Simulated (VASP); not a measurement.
TePt:

```
Pt Te
1.0
     0.00000    3.24504    3.24504
     3.24504    0.00000    3.24504
     3.24504    3.24504    0.00000
Pt Te
1 1
Direct
  0.00000 0.00000 0.00000
  0.25000 0.25000 0.25000
```

Base run:

```yaml
Program: VASP 6.6.1
Functional: r2SCAN
Potentials_or_basis: VASP PAW PBE potentials, release 64 (Pt, Te)
Cutoff: 550 eV
k_mesh: 7 × 7 × 7
Occupations: fermi-dirac, width 0.05 eV
Spin: no spin polarisation
Hubbard_terms: Pt d U = 1.0 eV
```

Its results: band gap on the k mesh zero (bands 8 and 9 overlap by 2.57 eV); pressure -12.6 GPa.

Question: The run is repeated on the same cell with these changes: functional from r2SCAN to PBE; cutoff from 550 eV to 500 eV; hubbard terms from Pt d U = 1.0 eV to none. What comes out?

Answer: Band gap on the k mesh zero (bands 8 and 9 overlap by 2.47 eV); pressure -10.6 GPa.

Several settings changed at once.

Caveats: the cell stands under tension; spin-orbit coupling is left out, which moves the levels of the heavy elements; the PAW data sets were made with another functional, which shifts forces and pressure a little (at least some runs); U without spin polarisation on a metal has little footing (at least some runs); the U is typed as a test and isn't derived for this compound (at least some runs).

Wall time of the runs with 2 atoms in the input: PBE single point, 39 s; r2SCAN+U single point, 43 s. They ran on one MPI rank of Intel Xeon 8481C. Launch command: `mpirun -np 1 vasp_std > vasp.out`. This isn't a like-for-like benchmark. The hosts were shared, so the times are rough.
